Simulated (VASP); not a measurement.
# SnH (R-3m) in VASP: relaxation of cell and atoms with PBE

Aim: the relaxation of cell and atoms of SnH with PBE.

Everything below comes from runs of VASP 6.6.1. Logs are shortened: lines on timing, memory, paths and dates and some standing lists are left out, and cuts for length are marked.

**1. The cell of the first run**

The structure is trigonal, space group R-3m (No. 166). Conventional cell: a = 2.778 Å, b = 2.778 Å, c = 14.150 Å, α = 90.00°, β = 90.00°, γ = 120.00°. Sn (site symmetry -3m) has 6 Sn at 2.78 Å and 6 H at 2.85 Å within 3.7 Å. Within 3.7 Å of H (site symmetry -3m) lie 6 H at 2.78 Å and 6 Sn at 2.85 Å.

The cell was generated, and may not be a known phase.

**2. Relaxation of cell and atoms, PBE**

The input, INCAR:

```
PREC     = Accurate       # precision mode
ENCUT    = 500            # plane-wave cutoff, eV
EDIFF    = 1E-7           # SCF threshold, eV
ISMEAR   = 0              # smearing method
SIGMA    = 0.2            # smearing width, eV
LREAL    = F              # projectors in reciprocal space
LASPH    = T              # aspherical terms in the spheres
NELM     = 120            # most SCF steps
ALGO     = Normal         # electronic algorithm
ISIF     = 3              # what is computed and relaxed
LWAVE    = F              # write WAVECAR
LCHARG   = F              # write CHGCAR
GGA      = PE             # functional
IBRION   = 2              # ionic algorithm
NSW      = 36             # ionic steps
EDIFFG   = -0.08          # ionic threshold
GGA_COMPAT= F            
NELMIN   = 4
```

The input, KPOINTS:

```
Automatic mesh
0
Gamma
  8 8 8
```

The input, POSCAR:

```
SnH
1.0
    1.3889144200      0.8018901100      4.7167543400
   -1.3889144200      0.8018901100      4.7167543400
    0.0000000000     -1.6037802300      4.7167543400
Sn H
1 1
Direct
    0.0000000000      0.0000000000      0.0000000000
    0.5000000000      0.5000000000      0.5000000000
```

Potentials or basis: VASP PAW PBE potentials, release 64 (Sn_d, H).

Run with:

```console
$ cat potpaw_PBE.64/Sn_d/POTCAR potpaw_PBE.64/H/POTCAR > POTCAR
$ mpirun -np 1 vasp_std > vasp.out
```

OUTCAR:

```text
PREC = Accurate
   ENCUT = 500
   EDIFF = 1E-7
   ISMEAR = 0
   LREAL = F
   LASPH = T
   NELM = 120
   ISIF = 3
   GGA = PE
   IBRION = 2
   NSW = 36
   EDIFFG = -0.08
   NELMIN = 4

 ion  position               nearest neighbor table
   1  0.000  0.000  0.000-
   2  0.500  0.500  0.500-

  LATTYP: Found a trigonal (rhomboedric) cell.
 ALAT       =     4.9819556921
 COS(alpha) =     0.8445533930

  Lattice vectors:

 A1 = (   1.3889144200,   0.8018901100,   4.7167543400)
 A2 = (  -1.3889144200,   0.8018901100,   4.7167543400)
 A3 = (   0.0000000000,  -1.6037802300,   4.7167543400)

Analysis of symmetry for initial positions (statically):
=====================================================================
 Subroutine PRICEL returns:
 Original cell was already a primitive cell.

 Routine SETGRP: Setting up the symmetry group for a
 trigonal (rhombohedral) supercell.

 Subroutine GETGRP returns: Found 12 space group operations
 (whereof 12 operations were pure point group operations)
 out of a pool of 12 trial point group operations.

The static configuration has the point symmetry D_3d.

Analysis of symmetry for dynamics (positions and initial velocities):
=====================================================================
 Subroutine PRICEL returns:
 Original cell was already a primitive cell.

 Routine SETGRP: Setting up the symmetry group for a
 trigonal (rhombohedral) supercell.

 Subroutine GETGRP returns: Found 12 space group operations
 (whereof 12 operations were pure point group operations)
 out of a pool of 12 trial point group operations.

The dynamic configuration has the point symmetry D_3d.

 Subroutine INISYM returns: Found 12 space group operations
 (whereof 12 operations are pure point group operations),
 and found     1 'primitive' translations

----------------------------------------------------------------------------------------

                                     Primitive cell

  volume of cell :      31.5199

  direct lattice vectors                    reciprocal lattice vectors
     1.388914420  0.801890110  4.716754340     0.359993382  0.207842277  0.070670065
    -1.388914420  0.801890110  4.716754340    -0.359993382  0.207842277  0.070670065
     0.000000000 -1.603780230  4.716754340     0.000000000 -0.415684553  0.070670064

  length of vectors
     4.981955692  4.981955692  4.981955693     0.421649031  0.421649031  0.421649031

  position of ions in fractional coordinates (direct lattice)
     0.000000000  0.000000000  0.000000000
     0.500000000  0.500000000  0.500000000

  ion indices of the primitive-cell ions
   primitive index   ion index
                 1           1
                 2           2

----------------------------------------------------------------------------------------

 KPOINTS: Automatic mesh

Automatic generation of k-mesh.
 Grid dimensions read from file:
 generate k-points for:    8    8    8

 Generating k-lattice:

  Cartesian coordinates                     Fractional coordinates (reciprocal lattice)
     0.044999173  0.025980285  0.008833758     0.125000000  0.000000000  0.000000000
    -0.044999173  0.025980285  0.008833758     0.000000000  0.125000000  0.000000000
     0.000000000 -0.051960569  0.008833758    -0.000000000 -0.000000000  0.125000000

  Length of vectors
     0.052706129  0.052706129  0.052706129

  Shift w.r.t. Gamma in fractional coordinates (k-lattice)
     0.000000000  0.000000000  0.000000000

 Subroutine IBZKPT returns following result:
 ===========================================

 Found     65 irreducible k-points:

 Following reciprocal coordinates:
            Coordinates               Weight
  0.000000  0.000000  0.000000      1.000000
  0.125000  0.000000  0.000000      6.000000
  0.250000  0.000000  0.000000      6.000000
  0.375000  0.000000  0.000000      6.000000
  0.500000  0.000000  0.000000      3.000000
  0.125000  0.125000  0.000000      6.000000
[... 16 lines left out ...]
  0.250000  0.125000  0.125000      6.000000
  0.375000  0.125000  0.125000      6.000000
 [... further k-points ...]
   k-points           NKPTS =     65   k-points in BZ     NKDIM =     65   number of bands    NBANDS=     11
   number of dos      NEDOS =    301   number of ions     NIONS =      2
   total plane-waves  NPLWV =  46656
   dimension x,y,z NGX =    36 NGY =   36 NGZ =   36
   dimension x,y,z NGXF=    72 NGYF=   72 NGZF=   72
   ions per type =               1   1
   NGX,Y,Z   is equivalent  to a cutoff of  12.01, 12.01, 12.01 a.u.
   NGXF,Y,Z  is equivalent  to a cutoff of  24.03, 24.03, 24.03 a.u.
 SYSTEM =  unknown system
   PREC   = accura    normal or accurate (medium, high low for compatibility)
   ISTART =      0    job   : 0-new  1-cont  2-samecut
   ICHARG =      2    charge: 1-file 2-atom 10-const
   ISPIN  =      1    spin polarized calculation?
   LNONCOLLINEAR =      F non collinear calculations
   LSORBIT =      F    spin-orbit coupling
   LASPH  =      T    aspherical Exc in radial PAW
   ENCUT  =  500.0 eV  36.75 Ry    6.06 a.u.   9.08  9.08  9.08*2*pi/ulx,y,z
   NELM   =    120;   NELMIN=  4; NELMDL= -5     # of ELM steps
   EDIFF  = 0.1E-06   stopping-criterion for ELM
   LREAL  =      F    real-space projection
   EDIFFG = -.8E-01   stopping-criterion for IOM
   NSW    =     36    number of steps for IOM
   IBRION =      2    ionic relax: 0-MD 1-quasi-New 2-CG
   NFREE  =      1    steps in history (QN), initial steepest desc. (CG)
   ISIF   =      3    stress and relaxation
   ISYM   =      2    0-nonsym 1-usesym 2-fastsym
   POTIM  = 0.5000    time-step for ionic-motion
   TEBEG  =    0.0;   TEEND  =   0.0 temperature during run
   PSTRESS=    0.0 pullay stress
   NELECT =      15.0000    total number of electrons
   NUPDOWN=      -1.0000    fix difference up-down
   EMIN   =  10.00;   EMAX   =-10.00  energy-range for DOS
   EFERMI =   0.00;   METHOD = LEGACY
   ISMEAR =     0;   SIGMA  =   0.20  broadening in eV -4-tet -1-fermi 0-gaus
   EFERMI_NEDOS =   21; number of points for ismear=-14 and -15
   IALGO  =     38    algorithm
   IMIX   =      4    mixing-type and parameters
     AMIX     =   0.40;   BMIX     =  1.00
     AMIX_MAG =   1.60;   BMIX_MAG =  1.00
  volume/ion in A,a.u.               =      15.76       106.35
  Fermi-wavevector in a.u.,A,eV,Ry     =   1.278136  2.415326 22.226897  1.633631
  Thomas-Fermi vector in A             =   2.410696
   LORBIT       =      0    0 simple, 1 ext, 2 COOP (PROOUT), +10 PAW based schemes
   GGA     = PE    functional components
   LHFCALC =     F    Hartree Fock is set to
   AEXX    =    0.0000 exact exchange contribution
   IVDW    =     0    specifies the selected vdW correction
   LEPSILON=     F    determine dielectric tensor
   LRPA    =     F    only Hartree local field effects (RPA)
 conjugate gradient relaxation of ions
 non-spin polarized calculation
 Gauss-broadening in eV      SIGMA  =   0.20
  energy-cutoff  :      500.00
  volume of cell :       31.52
 maximum number of plane-waves:       811
   NGX = 19   NGY = 19   NGZ = 19

--------------------------------------- Ionic step        1  -------------------------------------------

 number of electron      14.9999997 magnetization

 Free energy of the ion-electron system (eV)
  ---------------------------------------------------
  ext. energy  EPLUGINS =         0.00000000
  ---------------------------------------------------
  free energy    TOTEN  =        -4.67725277 eV

  energy without entropy =       -4.65726006  energy(sigma->0) =       -4.66725642

------------------------ aborting loop because EDIFF is reached ----------------------------------------

  FORCE on cell =-STRESS in cart. coord.  units (eV):
  Direction    XX          YY          ZZ          XY          YZ          ZX
  --------------------------------------------------------------------------------------
  -------------------------------------------------------------------------------------
  Total        6.8816379      6.8816379     -3.3276318      0.0000000      0.0000000      0.0000000
  in kB      349.7981815    349.7981807   -169.1457145      0.0000000      0.0000001      0.0000000
  external PRESSURE =     176.8168826 kB  Pullay stress =       0.0000000 kB

 VOLUME and BASIS-vectors are now :
 -----------------------------------------------------------------------------
  energy-cutoff  :      500.00
  volume of cell :       31.52
      direct lattice vectors                 reciprocal lattice vectors
     1.388914420  0.801890110  4.716754340     0.359993382  0.207842277  0.070670065
    -1.388914420  0.801890110  4.716754340    -0.359993382  0.207842277  0.070670065
     0.000000000 -1.603780230  4.716754340     0.000000000 -0.415684553  0.070670064
[... 943 lines left out ...]
 POSITION                                       TOTAL-FORCE (eV/Angst)
 -----------------------------------------------------------------------------------
     -0.00000      1.92192      6.38408        -0.000000      0.000000     -0.000000
     -0.00000     -0.00000      4.78806         0.000000     -0.000000      0.000000
 -----------------------------------------------------------------------------------
    total drift:                               -0.000000      0.000000      0.000000

  FREE ENERGIE OF THE ION-ELECTRON SYSTEM (eV)
  ---------------------------------------------------
  free  energy   TOTEN  =        -6.1342160068 eV

  energy  without entropy=       -6.1259811578  energy(sigma->0) =       -6.13009858

--------------------------------------- Ionic step        9  -------------------------------------------

 number of electron      15.0000001 magnetization

 Free energy of the ion-electron system (eV)
  ---------------------------------------------------
  ext. energy  EPLUGINS =         0.00000000
  ---------------------------------------------------
  free energy    TOTEN  =        -6.13972394 eV

  energy without entropy =       -6.12952511  energy(sigma->0) =       -6.13462453

 E-fermi :   7.3691     XC(G=0): -10.3286

 val. band max:        7.3154289687   @ k =  -0.1250   0.1250   0.1250
 cond. band min:       7.3812406475   @ k =  -0.3750   0.5000   0.1250
 fundamental gap:      0.0658116788
 Fermi energy:         7.3691354395

 k-point     1 :       0.0000    0.0000    0.0000
  band No.  band energies     occupation
      1     -14.3354      2.00000
      2     -14.3004      2.00000
      3     -14.3004      2.00000
      4     -14.2337      2.00000
      5     -14.2337      2.00000
      6      -4.1568      2.00000
      7       9.5189      0.00000
      8      11.3485      0.00000
      9      14.3386      0.00000
     10      14.3386      0.00000
     11      16.7030      0.00000
[... 344 lines left out ...]
 POSITION                                       TOTAL-FORCE (eV/Angst)
 -----------------------------------------------------------------------------------
     -0.00000     -0.00000      0.00000         0.000000     -0.000000      0.000000
     -0.00000     -0.00000      4.69005        -0.000000      0.000000     -0.000000
 -----------------------------------------------------------------------------------
    total drift:                                0.000000      0.000000     -0.000000

  FREE ENERGIE OF THE ION-ELECTRON SYSTEM (eV)
  ---------------------------------------------------
  free  energy   TOTEN  =        -6.1397239421 eV

  energy  without entropy=       -6.1295251128  energy(sigma->0) =       -6.13462453

 reached required accuracy - stopping structural energy minimisation
```

It took 5.9 min on 1 thread of Intel Xeon 8481C, shared host; peak memory 0.23 GiB.

Results:

* Free energy: -6.1397 eV
* Relaxed volume: 15.45 Å³/atom
* Relaxed cell: a = 3.685 Å, b = 3.685 Å, c = 3.685 Å, α = 54.56°, β = 54.56°, γ = 54.56°
* Space group after relaxing (to 0.1 Å): R-3m (No. 166)
* Energy gained by relaxing: 731.2 meV/atom
* Ionic steps: 9
* Pressure after relaxing: 0.5 GPa
* Band gap on the k mesh: zero (an odd number of electrons rules out a gap without spin polarisation)

Step by step:
```
step  energy change (eV)  largest force (eV/Å)  pressure (GPa)  volume (Å³)
   1              0.0000                0.0000           17.68        31.52
   2             -1.0431                0.0000           -4.43        39.41
   3             -1.0478                0.0000           -4.90        39.93
   4             -1.2015                0.0000           -3.54        37.03
   5             -1.4010                0.0000            5.96        28.57
   6             -1.4097                0.0000            2.01        30.64
   7             -1.4125                0.0000            3.12        30.00
   8             -1.4570                0.0000            1.13        30.63
   9             -1.4625                0.0000            0.47        30.90
```

Final structure:
```yaml
crystal:
  lattice:
    - [1.68916, 0.97523, 3.12670]
    - [-1.68916, 0.97523, 3.12670]
    - [0.00000, -1.95047, 3.12670]
  atoms:
    - { symbol: Sn, position: [0.00000, 0.00000, 0.00000] }
    - { symbol: H, position: [0.50000, 0.50000, 0.50000] }
```

Caveat: a cell axis changed by over 15 % at a fixed basis, so the end point is rough; spin-orbit coupling is left out, which moves the levels of the heavy elements; an odd number of electrons without spin polarisation forces a metal; a magnetic or distorted state may lie lower.

The gap in the log of VASP goes by the Fermi energy; the results here count the filled bands.